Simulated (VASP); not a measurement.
# K2S (Fm-3m) in VASP: settings compared, part 2 of 2

VASP 6.6.1. Earlier steps stand in the parts before.

## (3) Single point, PBE-based screened hybrid with 100 % exact exchange

The input, POSCAR:

```
K2S
1.0
    0.0000000000      3.7027186978      3.7027186978
    3.7027186978      0.0000000000      3.7027186978
    3.7027186978      3.7027186978      0.0000000000
K S
2 1
Direct
    0.2500000000      0.2500000000      0.2500000000
    0.7500000000      0.7500000000      0.7500000000
    0.0000000000      0.0000000000      0.0000000000
```

The input, INCAR.step1:

```
SYSTEM = K2S
ALGO = Normal
EDIFF = 1E-5
ENCUT = 400
GGA = PE
GGA_COMPAT = .FALSE.
ISIF = 2
ISMEAR = 0
LASPH = .TRUE.
LCHARG = .FALSE.
LREAL = .FALSE.
LWAVE = .TRUE.
NBANDS = 19
NELM = 120
PREC = Accurate
SIGMA = 0.01
```

The input, INCAR.step2:

```
SYSTEM = K2S
AEXX = 1.0
AGGAC = 1.0
ALDAC = 1.0
ALGO = Normal
EDIFF = 1E-6
ENCUT = 400
GGA = PE
GGA_COMPAT = .FALSE.
HFSCREEN = 0.1
ISIF = 2
ISMEAR = 0
ISTART = 1
LASPH = .TRUE.
LCHARG = .FALSE.
LHFCALC = .TRUE.
LREAL = .FALSE.
LWAVE = .FALSE.
NBANDS = 19
NELM = 120
PREC = Accurate
PRECFOCK = Normal
SIGMA = 0.01
```

The input, KPOINTS:

```
k-points
0
G
  4 4 4
  0 0 0
```

Potentials or basis: VASP PAW PBE potentials, release 64 (K_sv, S).

On the command line:

```
> cat potpaw_PBE.64/K_sv/POTCAR potpaw_PBE.64/S/POTCAR > POTCAR
> cp INCAR.step1 INCAR
> mpirun -np 1 vasp_std > vasp.out
> cp INCAR.step2 INCAR
> mpirun -np 1 vasp_std > vasp.out
```

OUTCAR:

```text
SYSTEM = K2S
   AEXX = 1.0
   EDIFF = 1E-6
   ENCUT = 400
   GGA = PE
   HFSCREEN = 0.1
   ISIF = 2
   ISMEAR = 0
   ISTART = 1
   LASPH = .TRUE.
   LHFCALC = .TRUE.
   LREAL = .FALSE.
   NELM = 120
   PREC = Accurate
   PRECFOCK = Normal

 ion  position               nearest neighbor table
   1  0.250  0.250  0.250-   3 3.21   3 3.21   3 3.21   3 3.21   2 3.70   2 3.70   2 3.70   2 3.70
                             2 3.70   2 3.70
   2  0.750  0.750  0.750-   3 3.21   3 3.21   3 3.21   3 3.21   1 3.70   1 3.70   1 3.70   1 3.70
                             1 3.70   1 3.70
   3  0.000  0.000  0.000-   2 3.21   2 3.21   2 3.21   1 3.21   2 3.21   1 3.21   1 3.21   1 3.21

  LATTYP: Found a face centered cubic cell.
 ALAT       =     7.4054373956

  Lattice vectors:

 A1 = (   0.0000000000,   3.7027186978,   3.7027186978)
 A2 = (   3.7027186978,   0.0000000000,   3.7027186978)
 A3 = (   3.7027186978,   3.7027186978,   0.0000000000)

Analysis of symmetry for initial positions (statically):
=====================================================================
 Subroutine PRICEL returns:
 Original cell was already a primitive cell.

 Routine SETGRP: Setting up the symmetry group for a
 face centered cubic supercell.

 Subroutine GETGRP returns: Found 48 space group operations
 (whereof 48 operations were pure point group operations)
 out of a pool of 48 trial point group operations.

The static configuration has the point symmetry O_h .

Analysis of symmetry for dynamics (positions and initial velocities):
=====================================================================
 Subroutine PRICEL returns:
 Original cell was already a primitive cell.

 Routine SETGRP: Setting up the symmetry group for a
 face centered cubic supercell.

 Subroutine GETGRP returns: Found 48 space group operations
[... 111 lines left out ...]
  Thomas-Fermi vector in A             =   2.145332
   LORBIT       =      0    0 simple, 1 ext, 2 COOP (PROOUT), +10 PAW based schemes
   GGA     = PE    functional components
   LHFCALC =     T    Hartree Fock is set to
   PRECFOCK=normal    Normal, Fast or Accurate (Low or Medium for compatibility)
   ENCUT4O =  -1.0   cutoff for four orbital integrals eV
   NKREDX  =     1    reduce k-point grid by
   NKREDY  =     1    reduce k-point grid by
   NKREDZ  =     1    reduce k-point grid by
   AEXX    =    1.0000 exact exchange contribution
   HFSCREEN=    0.1000 screening length (either q_TF or 0.3 A-1)
   HFSCREENC=   0.1000 screening length for correlation (either q_TF or 0.3 A-1)
   ENCUTFOCK=  -1.0 apply spherical cutoff to Coloumb kernel
   IVDW    =     0    specifies the selected vdW correction
   LEPSILON=     F    determine dielectric tensor
   LRPA    =     F    only Hartree local field effects (RPA)
 non-spin polarized calculation
 Gauss-broadening in eV      SIGMA  =   0.01
  energy-cutoff  :      400.00
  volume of cell :      101.53
 maximum number of plane-waves:      1859
 NGX is ok and might be reduce to    36

 number of electron      23.9999996 magnetization

 Free energy of the ion-electron system (eV)
  ---------------------------------------------------
  ext. energy  EPLUGINS =         0.00000000
  ---------------------------------------------------
  free energy    TOTEN  =       -17.24547245 eV

  energy without entropy =      -17.24547245  energy(sigma->0) =      -17.24547245

 E-fermi :  -4.0259     XC(G=0):  -1.8932

 val. band max:       -4.1171904083   @ k =   0.5000   0.5000   0.0000
 cond. band min:       3.6301513505   @ k =   0.0000   0.0000   0.0000
 fundamental gap:      7.7473417588
 Fermi energy:        -4.0259452568

 k-point     1 :       0.0000    0.0000    0.0000
  band No.  band energies     occupation
      1     -42.6607      2.00000
      2     -42.5698      2.00000
      3     -20.7933      2.00000
      4     -20.7933      2.00000
      5     -20.7933      2.00000
      6     -20.5412      2.00000
[... 153 lines left out ...]
      6     -20.6905      2.00000
[... 11 lines left out ...]
     18      10.0685      0.00000
     19      10.7370      0.00000

------------------------ aborting loop because EDIFF is reached ----------------------------------------

  FORCE on cell =-STRESS in cart. coord.  units (eV):
  Direction    XX          YY          ZZ          XY          YZ          ZX
  --------------------------------------------------------------------------------------
  -------------------------------------------------------------------------------------
  Total       -0.5504118     -0.5504118     -0.5504118      0.0000000      0.0000000     -0.0000000
  in kB       -8.6857270     -8.6857270     -8.6857270      0.0000000      0.0000000     -0.0000000
  external PRESSURE =      -8.6857270 kB  Pullay stress =       0.0000000 kB

 VOLUME and BASIS-vectors are now :
 -----------------------------------------------------------------------------
  energy-cutoff  :      400.00
  volume of cell :      101.53
      direct lattice vectors                 reciprocal lattice vectors
     0.000000000  3.702718698  3.702718698    -0.135035913  0.135035913  0.135035913
     3.702718698  0.000000000  3.702718698     0.135035913 -0.135035913  0.135035913
     3.702718698  3.702718698  0.000000000     0.135035913  0.135035913 -0.135035913

 POSITION                                       TOTAL-FORCE (eV/Angst)
 -----------------------------------------------------------------------------------
      1.85136      1.85136      1.85136         0.000000      0.000000      0.000000
      5.55408      5.55408      5.55408        -0.000000     -0.000000     -0.000000
      0.00000      0.00000      0.00000        -0.000000     -0.000000     -0.000000
 -----------------------------------------------------------------------------------
    total drift:                               -0.000001     -0.000002     -0.000002

  FREE ENERGIE OF THE ION-ELECTRON SYSTEM (eV)
  ---------------------------------------------------
  free  energy   TOTEN  =       -17.2454724530 eV

  energy  without entropy=      -17.2454724530  energy(sigma->0) =      -17.24547245
```

OUTCAR.step1:

```text
SYSTEM = K2S
   EDIFF = 1E-5
   ENCUT = 400
   GGA = PE
   ISIF = 2
   ISMEAR = 0
[... 385 lines left out ...]
      1.85136      1.85136      1.85136        -0.000000     -0.000000     -0.000000
      5.55408      5.55408      5.55408         0.000000      0.000000     -0.000000
      0.00000      0.00000      0.00000         0.000000      0.000000      0.000000
 -----------------------------------------------------------------------------------
    total drift:                                0.000000      0.000000      0.000000

  FREE ENERGIE OF THE ION-ELECTRON SYSTEM (eV)
  ---------------------------------------------------
  free  energy   TOTEN  =        -9.4163504286 eV

  energy  without entropy=       -9.4163504286  energy(sigma->0) =       -9.41635043
```

OSZICAR.step1:

```text
N       E                     dE             d eps       ncg     rms          rms(c)
DAV:   1     0.136380691340E+03    0.13638E+03   -0.96021E+03   304   0.902E+02
DAV:   2     0.598987765706E+00   -0.13578E+03   -0.13315E+03   347   0.275E+02
DAV:   3    -0.105762695315E+02   -0.11175E+02   -0.11141E+02   541   0.596E+01
DAV:   4    -0.108482550721E+02   -0.27199E+00   -0.27186E+00   440   0.871E+00
DAV:   5    -0.108603838817E+02   -0.12129E-01   -0.12128E-01   472   0.125E+00    0.529E+00
DAV:   6    -0.948172319561E+01    0.13787E+01   -0.36867E+00   406   0.729E+00    0.481E+00
DAV:   7    -0.939874926863E+01    0.82974E-01   -0.96316E-01   397   0.310E+00    0.351E+00
DAV:   8    -0.942752827493E+01   -0.28779E-01   -0.27523E-01   334   0.201E+00    0.110E+00
DAV:   9    -0.941052673743E+01    0.17002E-01   -0.93174E-02   346   0.872E-01    0.575E-01
DAV:  10    -0.941694961397E+01   -0.64229E-02   -0.12105E-02   334   0.399E-01    0.177E-01
DAV:  11    -0.941606674128E+01    0.88287E-03   -0.67139E-03   348   0.249E-01    0.115E-01
DAV:  12    -0.941635773245E+01   -0.29099E-03   -0.23900E-03   343   0.140E-01    0.117E-01
DAV:  13    -0.941634772840E+01    0.10004E-04   -0.95353E-04   353   0.975E-02    0.288E-02
DAV:  14    -0.941635042857E+01   -0.27002E-05   -0.32356E-05   276   0.264E-02
   1 F= -.94163504E+01 E0= -.94163504E+01  d E =-.999387E-56
```

It took 49 min on 1 thread of Oxide Virtual Turin-like, shared host; peak memory 0.29 GiB.

What came out:

```yaml
Free_energy: -17.2455 eV
Pressure: -0.9 GPa
Band_gap_on_the_k_mesh: 7.75 eV (least direct gap 7.90 eV)
```

Levels at points of the mesh, in eV from the valence-band top:
```
           k point  band 8  band 9  band 10  band 11  band 12  band 13  band 14  band 15  band 16  band 17
(0.00, 0.00, 0.00)  -16.42  -13.57    -0.15    -0.15    -0.15     7.75    11.99    11.99    14.10    14.10
(0.50, 0.00, 0.00)  -16.55  -13.23    -0.68    -0.04    -0.04    10.22    10.93    11.94    11.94    14.64
(0.50, 0.50, 0.00)  -16.35  -13.15    -0.81     0.00     0.00     8.78    11.56    13.07    13.76    14.12
```

Caveat: the PAW data sets were made with another functional, which shifts forces and pressure a little.

## (4) Single point, HSE06

POSCAR is that of step 3.

The input, INCAR.step1:

```
ALGO = Normal
EDIFF = 1E-5
ENCUT = 400
GGA = PE
GGA_COMPAT = False
ISIF = 2
ISMEAR = 1
LASPH = True
LCHARG = False
LREAL = False
LWAVE = True
NBANDS = 19
NELM = 120
PREC = Accurate
SIGMA = 0.432
```

The input, INCAR.step2:

```
ALGO = Normal
EDIFF = 1E-6
ENCUT = 400
GGA = PE
GGA_COMPAT = False
HFSCREEN = 0.2079
ISIF = 2
ISMEAR = 1
ISTART = 1
LASPH = True
LCHARG = False
LHFCALC = True
LREAL = False
LWAVE = False
NBANDS = 19
NELM = 120
PREC = Accurate
PRECFOCK = Normal
SIGMA = 0.432
```

The input, KPOINTS:

```
k-points
0
Gamma
  4 4 4
```

On the command line:

```
> cat potpaw_PBE.64/K_sv/POTCAR potpaw_PBE.64/S/POTCAR > POTCAR
> cp INCAR.step1 INCAR
> mpirun -np 1 vasp_std > vasp.out
> cp INCAR.step2 INCAR
> mpirun -np 1 vasp_std > vasp.out
```

Wall time 18 min (1 thread of Oxide Virtual Turin-like, shared host); peak memory 0.29 GiB.

The run converged. Its results:

| Item | Value |
| --- | --- |
| Free energy | -10.7978 eV |
| Pressure | 0.2 GPa |
| Band gap on the k mesh | 3.31 eV (least direct gap 3.49 eV) |

Levels at points of the mesh, in eV from the valence-band top:
```tsv
k point	band 8	band 9	band 10	band 11	band 12	band 13	band 14	band 15	band 16	band 17
(0.00, 0.00, 0.00)	-13.57	-10.61	-0.19	-0.19	-0.19	3.31	6.70	6.70	8.76	8.76
(0.50, 0.00, 0.00)	-13.69	-10.38	-0.64	-0.06	-0.06	5.72	6.07	6.96	6.96	8.97
(0.50, 0.50, 0.00)	-13.50	-10.33	-0.77	0.00	0.00	4.44	6.45	7.81	8.00	8.85
```

Caveat: the PAW data sets were made with another functional, which shifts forces and pressure a little. A k mesh can miss the band edges.

## (5) The runs side by side

```csv
level,smearing,share of exact exchange,screening parameter,gap on the mesh (eV),pressure (GPa)
PBE-based screened hybrid with 75 % exact exchange,gaussian 0.01 eV,0.75,0.5 1/Å,3.71,-0.2
PBE-based screened hybrid with 100 % exact exchange,gaussian 0.01 eV,1,0.1 1/Å,7.75,-0.9
HSE06,methfessel-paxton 0.432 eV,0.25,0.2079 1/Å,3.31,0.2
```

Alike in all rows: task single point; potentials or basis VASP PAW PBE potentials, release 64 (K_sv, S); no spin polarisation; cell as given; k mesh 4 × 4 × 4; cutoff (eV) 400.

On the cell as given the gap runs from 3.31 eV (HSE06) to 7.75 eV (PBE-based screened hybrid with 100 % exact exchange). The pressure there spans -0.9 GPa (PBE-based screened hybrid with 100 % exact exchange) to 0.2 GPa (HSE06); a positive pressure means that this level wants a larger cell, a negative one a smaller.

Caveats: the PAW data sets were made with another functional, which shifts forces and pressure a little.

Absolute energies hang on the potentials; compare differences alone.
